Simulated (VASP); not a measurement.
A run of VASP 6.6.1:

INCAR

```
PREC     = Accurate       # precision mode
ENCUT    = 400            # plane-wave cutoff, eV
EDIFF    = 1E-6           # SCF threshold, eV
ISMEAR   = 1              # smearing method
SIGMA    = 0.1            # smearing width, eV
LREAL    = False          # projectors in reciprocal space
LASPH    = True           # aspherical terms in the spheres
NELM     = 120            # most SCF steps
ALGO     = Normal         # electronic algorithm
ISIF     = 2              # what is computed and relaxed
LWAVE    = False          # write WAVECAR
LCHARG   = False          # write CHGCAR
LDIPOL   = True         
IDIPOL   = 3            
DIPOL    = 0.5 0.5 0.490
GGA      = PE             # functional
IVDW     = 12             # dispersion correction
NBANDS   = 68             # bands
GGA_COMPAT= False        
NELMDL   = -8
```

The input KPOINTS:

```
regular mesh
0
Gamma
  15 15 1
```

POSCAR

```
RuRh
1.0
    2.7197522560      0.0000000000      0.0000000000
   -1.3598761280      2.3553745457      0.0000000000
    0.0000000000      0.0000000000     27.8288252517
Ru Rh
4 4
Direct
    0.3333333333      0.6666666667      0.2156037830
    0.6666666667      0.3333333333      0.2906717492
    0.3333333333      0.6666666667      0.3672335271
    0.6666666667      0.3333333333      0.4435408452
    0.6666666667      0.3333333333      0.5320428814
    0.3333333333      0.6666666667      0.6116808964
    0.0000000000      1.0000000000      0.6906267278
    0.6666666667      0.3333333333      0.7681184237
```

Potentials or basis: VASP PAW PBE potentials, release 64 (Ru_pv, Rh_pv).

Launch:

```console
$ cat potpaw_PBE.64/Ru_pv/POTCAR potpaw_PBE.64/Rh_pv/POTCAR > POTCAR
$ mpirun -np 1 vasp_std > vasp.out
```

Hardware: 1 thread of Intel Xeon 8259CL (shared host).

How long does it take, and how much memory?

Wall time 25 min on 1 thread of Intel Xeon 8259CL, on a shared host, peak memory 0.36 GiB. Counts: scf iterations 40, k points 27.
